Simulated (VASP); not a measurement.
# SnO (P4/nmm) in VASP: further runs

Aim: see how the results for SnO move with the level of theory and the settings. Levels: r2SCAN, PBE. Tasks: single point.

Everything below comes from runs of VASP 6.6.1. Logs are shortened: lines on timing, memory, paths and dates and some standing lists are left out, and cuts for length are marked.

**1. The cell of the first run**

Symmetry: P4/nmm, No. 129, tetragonal system. The conventional cell has a = 3.788 Å, b = 3.788 Å, c = 4.854 Å, α = 90.00°, β = 90.00°, γ = 90.00°. Within 2.9 Å of Sn (site symmetry 4mm) lie 4 O at 2.21 Å. O (site symmetry -4m2) has 4 Sn at 2.21 Å and 4 O at 2.68 Å within 2.9 Å.

**2. Single point, r2SCAN**

File POSCAR:

```
SnO
1.0
    3.7880991788      0.0000000000      0.0000000000
    0.0000000000      3.7880991788      0.0000000000
    0.0000000000      0.0000000000      4.8541142359
Sn O
2 2
Direct
    0.5000000000      0.0000000000      0.7646261400
    0.0000000000      0.5000000000      0.2353738600
    0.0000000000      0.0000000000      0.0000000000
    0.5000000000      0.5000000000      0.0000000000
```

File INCAR.step1:

```
SYSTEM = SnO
ALGO = Normal
EDIFF = 1E-4
ENCUT = 520
GGA = PE
ISMEAR = -1
LASPH = .TRUE.
LCHARG = .FALSE.
LREAL = .FALSE.
LWAVE = .TRUE.
NBANDS = 28
NELM = 100
PREC = Accurate
SIGMA = 0.05
```

File INCAR.step2:

```
SYSTEM = SnO
ALGO = Normal
EDIFF = 1E-6
ENCUT = 520
ISIF = 2
ISMEAR = -1
ISTART = 1
LASPH = .TRUE.
LCHARG = .TRUE.
LELF = .TRUE.
LMIXTAU = .TRUE.
LREAL = .FALSE.
LVHAR = .TRUE.
LWAVE = .FALSE.
METAGGA = R2SCAN
NBANDS = 28
NELM = 100
PREC = Accurate
SIGMA = 0.05
```

File KPOINTS:

```
k-points
0
G
  7 7 6
  0 0 0
```

Potentials or basis: VASP PAW PBE potentials, release 64 (Sn_d, O).

Run with:

```console
$ cat potpaw_PBE.64/Sn_d/POTCAR potpaw_PBE.64/O/POTCAR > POTCAR
$ cp INCAR.step1 INCAR
$ mpirun -np 1 vasp_std > vasp.out
$ cp INCAR.step2 INCAR
$ mpirun -np 1 vasp_std > vasp.out
```

OUTCAR:

```text
SYSTEM = SnO
   EDIFF = 1E-6
   ENCUT = 520
   ISIF = 2
   ISMEAR = -1
   ISTART = 1
   LASPH = .TRUE.
   LREAL = .FALSE.
   METAGGA = R2SCAN
   NELM = 100
   PREC = Accurate

 ion  position               nearest neighbor table
   1  0.500  0.000  0.765-   3 2.21   4 2.21   4 2.21   3 2.21   2 3.52   2 3.52   2 3.52   2 3.52
                             2 3.71   2 3.71   2 3.71   2 3.71
   2  0.000  0.500  0.235-   3 2.21   4 2.21   3 2.21   4 2.21   1 3.52   1 3.52   1 3.52   1 3.52
                             1 3.71   1 3.71   1 3.71   1 3.71
   3  0.000  0.000  0.000-   1 2.21   2 2.21   2 2.21   1 2.21
   4  0.500  0.500  0.000-   1 2.21   2 2.21   1 2.21   2 2.21

  LATTYP: Found a simple tetragonal cell.
 ALAT       =     3.7880991788
 C/A-ratio  =     1.2814116016

  Lattice vectors:

 A1 = (   3.7880991788,   0.0000000000,   0.0000000000)
 A2 = (   0.0000000000,   3.7880991788,   0.0000000000)
 A3 = (   0.0000000000,   0.0000000000,   4.8541142359)

Analysis of symmetry for initial positions (statically):
=====================================================================
 Subroutine PRICEL returns:
 Original cell was already a primitive cell.

 Routine SETGRP: Setting up the symmetry group for a
 simple tetragonal supercell.

 Subroutine GETGRP returns: Found 16 space group operations
 (whereof  8 operations were pure point group operations)
 out of a pool of 16 trial point group operations.

The static configuration has the point symmetry D_2d.
 The point group associated with its full space group is D_4h.

Analysis of symmetry for dynamics (positions and initial velocities):
=====================================================================
 Subroutine PRICEL returns:
 Original cell was already a primitive cell.

 Routine SETGRP: Setting up the symmetry group for a
 simple tetragonal supercell.

 Subroutine GETGRP returns: Found 16 space group operations
 (whereof  8 operations were pure point group operations)
 out of a pool of 16 trial point group operations.

The dynamic configuration has the point symmetry D_2d.
 The point group associated with its full space group is D_4h.

 Subroutine INISYM returns: Found 16 space group operations
 (whereof  8 operations are pure point group operations),
 and found     1 'primitive' translations

----------------------------------------------------------------------------------------

                                     Primitive cell

  volume of cell :      69.6551

  direct lattice vectors                    reciprocal lattice vectors
     3.788099179  0.000000000  0.000000000     0.263984641  0.000000000  0.000000000
     0.000000000  3.788099179  0.000000000     0.000000000  0.263984641  0.000000000
     0.000000000  0.000000000  4.854114236     0.000000000  0.000000000  0.206010809

  length of vectors
     3.788099179  3.788099179  4.854114236     0.263984641  0.263984641  0.206010809

  position of ions in fractional coordinates (direct lattice)
     0.500000000  0.000000000  0.764626140
     0.000000000  0.500000000  0.235373860
     0.000000000  0.000000000  0.000000000
     0.500000000  0.500000000  0.000000000

  ion indices of the primitive-cell ions
   primitive index   ion index
                 1           1
                 2           2
                 3           3
                 4           4

----------------------------------------------------------------------------------------

 KPOINTS: k-points

Automatic generation of k-mesh.
 Grid dimensions read from file:
 generate k-points for:    7    7    6

 Generating k-lattice:

  Cartesian coordinates                     Fractional coordinates (reciprocal lattice)
     0.037712092  0.000000000  0.000000000     0.142857143  0.000000000  0.000000000
     0.000000000  0.037712092  0.000000000     0.000000000  0.142857143  0.000000000
     0.000000000  0.000000000  0.034335135     0.000000000  0.000000000  0.166666667

  Length of vectors
     0.037712092  0.037712092  0.034335135

  Shift w.r.t. Gamma in fractional coordinates (k-lattice)
     0.000000000  0.000000000  0.000000000

 Subroutine IBZKPT returns following result:
 ===========================================

 Found     40 irreducible k-points:

 Following reciprocal coordinates:
            Coordinates               Weight
  0.000000  0.000000  0.000000      1.000000
  0.142857  0.000000  0.000000      4.000000
  0.285714  0.000000  0.000000      4.000000
  0.428571  0.000000  0.000000      4.000000
  0.142857  0.142857  0.000000      4.000000
  0.285714  0.142857  0.000000      8.000000
[... 16 lines left out ...]
  0.285714  0.000000  0.333333      8.000000
  0.428571  0.000000  0.333333      8.000000
 [... further k-points ...]
   k-points           NKPTS =     40   k-points in BZ     NKDIM =     40   number of bands    NBANDS=     28
   number of dos      NEDOS =    301   number of ions     NIONS =      4
   total plane-waves  NPLWV =  28224
   dimension x,y,z NGX =    28 NGY =   28 NGZ =   36
   dimension x,y,z NGXF=    56 NGYF=   56 NGZF=   72
   ions per type =               2   2
   NGX,Y,Z   is equivalent  to a cutoff of  12.29, 12.29, 12.33 a.u.
   NGXF,Y,Z  is equivalent  to a cutoff of  24.58, 24.58, 24.66 a.u.
 SYSTEM =  SnO
   PREC   = accura    normal or accurate (medium, high low for compatibility)
   ISTART =      1    job   : 0-new  1-cont  2-samecut
   ICHARG =      0    charge: 1-file 2-atom 10-const
   ISPIN  =      1    spin polarized calculation?
   LNONCOLLINEAR =      F non collinear calculations
   LSORBIT =      F    spin-orbit coupling
   LASPH  =      T    aspherical Exc in radial PAW
   ENCUT  =  520.0 eV  38.22 Ry    6.18 a.u.   7.04  7.04  9.03*2*pi/ulx,y,z
   NELM   =    100;   NELMIN=  2; NELMDL=  0     # of ELM steps
   EDIFF  = 0.1E-05   stopping-criterion for ELM
   LREAL  =      F    real-space projection
   EDIFFG = 0.1E-04   stopping-criterion for IOM
   NSW    =      0    number of steps for IOM
   IBRION =     -1    ionic relax: 0-MD 1-quasi-New 2-CG
   NFREE  =      0    steps in history (QN), initial steepest desc. (CG)
   ISIF   =      2    stress and relaxation
   ISYM   =      2    0-nonsym 1-usesym 2-fastsym
   POTIM  = 0.5000    time-step for ionic-motion
   TEBEG  =    0.0;   TEEND  =   0.0 temperature during run
   PSTRESS=    0.0 pullay stress
   NELECT =      40.0000    total number of electrons
   NUPDOWN=      -1.0000    fix difference up-down
   EMIN   =  10.00;   EMAX   =-10.00  energy-range for DOS
   EFERMI =   0.00;   METHOD = LEGACY
   ISMEAR =    -1;   SIGMA  =   0.05  broadening in eV -4-tet -1-fermi 0-gaus
   EFERMI_NEDOS =   21; number of points for ismear=-14 and -15
   IALGO  =     38    algorithm
   IMIX   =      4    mixing-type and parameters
     AMIX     =   0.40;   BMIX     =  1.00
     AMIX_MAG =   1.60;   BMIX_MAG =  1.00
  volume/ion in A,a.u.               =      17.41       117.51
  Fermi-wavevector in a.u.,A,eV,Ry     =   1.360747  2.571438 25.192975  1.851631
  Thomas-Fermi vector in A             =   2.487382
   LORBIT       =      0    0 simple, 1 ext, 2 COOP (PROOUT), +10 PAW based schemes
   METAGGA = R2SCAN    functional components
   LHFCALC =     F    Hartree Fock is set to
   AEXX    =    0.0000 exact exchange contribution
   IVDW    =     0    specifies the selected vdW correction
   LEPSILON=     F    determine dielectric tensor
   LRPA    =     F    only Hartree local field effects (RPA)
 non-spin polarized calculation
  energy-cutoff  :      520.00
  volume of cell :       69.66
 maximum number of plane-waves:      1896
   NGX = 15   NGY = 15   NGZ = 19

 number of electron      39.9999999 magnetization

 Free energy of the ion-electron system (eV)
  ---------------------------------------------------
  ext. energy  EPLUGINS =         0.00000000
  ---------------------------------------------------
  free energy    TOTEN  =       -66.89277964 eV

  energy without entropy =      -66.89262403  energy(sigma->0) =      -66.89270184

 E-fermi :   7.4889     XC(G=0): -10.9593

 val. band max:        7.2968662248   @ k =   0.0000   0.0000   0.0000
 cond. band min:       7.7185857186   @ k =   0.4286   0.4286   0.0000
 fundamental gap:      0.4217194938
 Fermi energy:         7.4888615208

 k-point     1 :       0.0000    0.0000    0.0000
  band No.  band energies     occupation
      1     -15.7686      2.00000
      2     -15.1657      2.00000
      3     -15.1531      2.00000
      4     -15.1531      2.00000
      5     -15.0997      2.00000
      6     -15.0789      2.00000
[... 20 lines left out ...]
     27      14.3683      0.00000
     28      15.0025      0.00000

 k-point     2 :       0.1429    0.0000    0.0000
  band No.  band energies     occupation
      1     -15.7573      2.00000
      2     -15.2264      2.00000
      3     -15.1493      2.00000
      4     -15.1479      2.00000
      5     -15.1464      2.00000
      6     -15.1020      2.00000
[... 20 lines left out ...]
     27      14.6679      0.00000
     28      16.4938      0.00000

 k-point     3 :       0.2857    0.0000    0.0000
  band No.  band energies     occupation
      1     -15.7253      2.00000
      2     -15.4244      2.00000
      3     -15.1376      2.00000
      4     -15.1346      2.00000
      5     -15.1252      2.00000
      6     -15.1069      2.00000
[... 20 lines left out ...]
     27      15.0647      0.00000
     28      18.6333      0.00000

 k-point     4 :       0.4286    0.0000    0.0000
  band No.  band energies     occupation
      1     -15.6695      2.00000
      2     -15.5744      2.00000
      3     -15.1226      2.00000
      4     -15.1205      2.00000
      5     -15.1151      2.00000
      6     -15.1123      2.00000
[... 578 lines left out ...]
     27      15.4683      0.00000
     28      16.7319      0.00000

 k-point    23 :       0.2857    0.0000    0.3333
  band No.  band energies     occupation
      1     -15.7232      2.00000
      2     -15.4465      2.00000
      3     -15.1433      2.00000
      4     -15.1296      2.00000
      5     -15.1198      2.00000
      6     -15.1155      2.00000
[... 20 lines left out ...]
     27      15.9946      0.00000
     28      18.1939      0.00000

 k-point    24 :       0.4286    0.0000    0.3333
  band No.  band energies     occupation
      1     -15.6769      2.00000
      2     -15.5906      2.00000
      3     -15.1447      2.00000
      4     -15.1350      2.00000
      5     -15.1134      2.00000
      6     -15.1127      2.00000
[... 20 lines left out ...]
     27      16.5861      0.00000
     28      17.4473      0.00000

 [... further k-points ...]

------------------------ aborting loop because EDIFF is reached ----------------------------------------

  FORCE on cell =-STRESS in cart. coord.  units (eV):
  Direction    XX          YY          ZZ          XY          YZ          ZX
  --------------------------------------------------------------------------------------
  -------------------------------------------------------------------------------------
  Total        1.0139419      1.0139419      0.8307378      0.0000000      0.0000000      0.0000000
  in kB       23.3222791     23.3222791     19.1082917      0.0000000      0.0000000      0.0000000
  external PRESSURE =      21.9176167 kB  Pullay stress =       0.0000000 kB

 VOLUME and BASIS-vectors are now :
 -----------------------------------------------------------------------------
  energy-cutoff  :      520.00
  volume of cell :       69.66
      direct lattice vectors                 reciprocal lattice vectors
     3.788099179  0.000000000  0.000000000     0.263984641  0.000000000  0.000000000
     0.000000000  3.788099179  0.000000000     0.000000000  0.263984641  0.000000000
     0.000000000  0.000000000  4.854114236     0.000000000  0.000000000  0.206010809

 POSITION                                       TOTAL-FORCE (eV/Angst)
 -----------------------------------------------------------------------------------
      1.89405      0.00000      3.71158         0.000000      0.000000     -0.312715
      0.00000      1.89405      1.14253        -0.000000      0.000000      0.312715
      0.00000      0.00000      0.00000         0.000000     -0.000000     -0.000000
      1.89405      1.89405      0.00000        -0.000000      0.000000     -0.000000
 -----------------------------------------------------------------------------------
    total drift:                                0.000000      0.000000      0.000000

  FREE ENERGIE OF THE ION-ELECTRON SYSTEM (eV)
  ---------------------------------------------------
  free  energy   TOTEN  =       -66.8927796432 eV

  energy  without entropy=      -66.8926240315  energy(sigma->0) =      -66.89270184
```

Wall time 4.7 min (1 thread of Intel Xeon 8259CL, shared host); peak memory 0.22 GiB.

Results:

```
Free energy            : -66.8928 eV
Pressure               : 2.2 GPa
Largest force          : 0.313 eV/Å
Band gap on the k mesh : 0.42 eV (least direct gap 2.36 eV)
```

Forces on the atoms (eV/Å):
```
Sn   0.000  0.000 -0.313
Sn   0.000  0.000  0.313
O    0.000  0.000  0.000
O    0.000  0.000  0.000
```

Caveat: semilocal functionals underestimate gaps, and a narrow one can read as zero; the PAW data sets were made with another functional, which shifts forces and pressure a little; spin-orbit coupling is left out, which moves the levels of the heavy elements.

**3. Single point, r2SCAN**

This run uses another cell than the first one, of 17.77 Å³/atom.

File POSCAR:

```
SnO
1.0
    3.8136952200      0.0000000000      0.0000000000
    0.0000000000      3.8136952200      0.0000000000
    0.0000000000      0.0000000000      4.8869133000
Sn O
2 2
Direct
    0.5000000000      0.0000000000      0.7646261400
    0.0000000000      0.5000000000      0.2353738600
    0.0000000000      0.0000000000      0.0000000000
    0.5000000000      0.5000000000      0.0000000000
```

File INCAR.step1:

```
PREC = Accurate
ENCUT = 520
ISMEAR = -1
SIGMA = 0.05
LREAL = False
LASPH = True
NELM = 80
NBANDS = 28
GGA = PE
ALGO = Normal
EDIFF = 1E-4
LWAVE = True
LCHARG = False
```

File INCAR.step2:

```
PREC = Accurate
ENCUT = 520
EDIFF = 1E-6
ISMEAR = -1
SIGMA = 0.05
LREAL = False
LASPH = True
NELM = 80
ALGO = Normal
ISIF = 2
LWAVE = False
LCHARG = False
METAGGA = R2SCAN
LMIXTAU = True
NBANDS = 28
ISTART = 1
```

File KPOINTS:

```
Automatic mesh
0
Gamma
  7 7 6
```

Potentials or basis: VASP PAW PBE potentials, release 64 (Sn_d, O).

Run with:

```console
$ cat potpaw_PBE.64/Sn_d/POTCAR potpaw_PBE.64/O/POTCAR > POTCAR
$ cp INCAR.step1 INCAR
$ mpirun -np 1 vasp_std > vasp.out
$ cp INCAR.step2 INCAR
$ mpirun -np 1 vasp_std > vasp.out
```

Wall time 4 min (1 thread of Intel Xeon 8259CL, shared host); peak memory 0.21 GiB.

It converged, with:

| Property | Result |
| --- | --- |
| Free energy | -66.9044 eV |
| Pressure | 0.1 GPa |
| Largest force | 0.015 eV/Å |
| Band gap on the k mesh | 0.51 eV (least direct gap 2.37 eV) |

Forces in eV/Å, atoms in the order of the input:
```
Sn   0.000  0.000 -0.015
Sn   0.000  0.000  0.015
O    0.000  0.000  0.000
O    0.000  0.000  0.000
```

Stress tensor (GPa, compression positive):
```
0.07 0.00 0.00
0.00 0.07 0.00
0.00 0.00 0.20
```

Levels at points of the mesh, in eV from the valence-band top:
```tsv
k point	band 18	band 19	band 20	band 21	band 22	band 23
(0.00, 0.00, 0.00)	-3.54	-3.54	0.00	2.37	4.52	4.93
(0.00, 0.00, 0.50)	-3.55	-3.16	-2.49	1.98	3.20	3.20
```

Caveat: semilocal functionals underestimate gaps, and a narrow one can read as zero; the PAW data sets were made with another functional, which shifts forces and pressure a little; spin-orbit coupling is left out, which moves the levels of the heavy elements. A k mesh can miss the band edges.

(Continued in part 2 of 2.)
